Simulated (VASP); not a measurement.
Here is a VASP 6.6.1 calculation.

File INCAR:

```
  AGGAC = 1.0
  AGGAX = 1.0
  ALDAC = 0.0
  ALDAX = 1.0
  ALGO = Normal
  EDIFF = 1E-7
  ENCUT = 520
  GGA = B5
  ISIF = 2
  ISMEAR = -1
  LASPH = True
  LCHARG = False
  LREAL = False
  LWAVE = False
  NBANDS = 10
  NELM = 100
  PREC = Accurate
  SIGMA = 0.1
```

KPOINTS

```
k-points
0
Gamma
  17 17 17
```

The input POSCAR:

```
Fe
1.0
    0.0000000000      1.7005511583      1.7005511583
    1.7005511583      0.0000000000      1.7005511583
    1.7005511583      1.7005511583      0.0000000000
Fe
1
Direct
    0.0000000000      0.0000000000      0.0000000000
```

Potentials or basis: VASP PAW PBE potentials, release 64 (Fe).

Run with:

```sh
$ cat potpaw_PBE.64/Fe/POTCAR > POTCAR
$ mpirun -np 1 vasp_std > vasp.out
```

Problem. Predict the pressure.

Solution. 25.6 GPa.

Problem. Estimate the band gap on the k mesh.

Solution. Zero (band 4 reaches 9.07 eV, above the bottom of band 5 at 6.95 eV).

Caveat: the PAW data sets were made with another functional, which shifts forces and pressure a little; the run has no spin polarisation. Spin polarisation is off, so any magnetic state and its effect on volume and gap are missing.

Run time: the BLYP single point behind this took 24 s on one MPI rank of AMD EPYC 7R43 (Zen 3). The host was shared, so the time is rough.
